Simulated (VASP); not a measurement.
## SnTe: single point with PBEsol

SnTe:

```xyz
2
Lattice="0.0000 3.0865 3.0865 3.0865 0.0000 3.0865 3.0865 3.0865 0.0000" Properties=species:S:1:pos:R:3 pbc="T T T"
Te    3.0865    3.0865    3.0865
Sn    0.0000    0.0000    0.0000
```

```json
{
 "Program": "VASP 6.6.1",
 "Task": "single point",
 "Functional": "PBEsol",
 "Potentials or basis": "VASP PAW PBE potentials, release 64 (Te, Sn_d)",
 "Cutoff": "500 eV",
 "k mesh": "11 × 11 × 11",
 "Occupations": "gaussian, width 0.02 eV",
 "Spin": "no spin polarisation"
}
```

- Pressure: 3.0 GPa

Levels at points of the mesh, in eV from the Fermi level:
| k point | band 6 | band 7 | band 8 | band 9 | band 10 | band 11 | band 12 | band 13 | band 14 | band 15 |
| --- | --- | --- | --- | --- | --- | --- | --- | --- | --- | --- |
| (0.00, 0.00, 0.00) | -13.26 | -4.42 | -2.27 | -2.27 | -2.27 | 3.50 | 3.50 | 3.50 | 4.64 | 4.64 |

Run time: 30 s on 1 thread of Intel Xeon 8481C, with other jobs on the host, peak memory 0.21 GiB.

Caveat: this odd mesh misses L, so gap, dielectric constants and Born charges aren't listed; the PAW data sets were made with another functional, which shifts forces and pressure a little; spin-orbit coupling is left out, which moves the levels of the heavy elements.
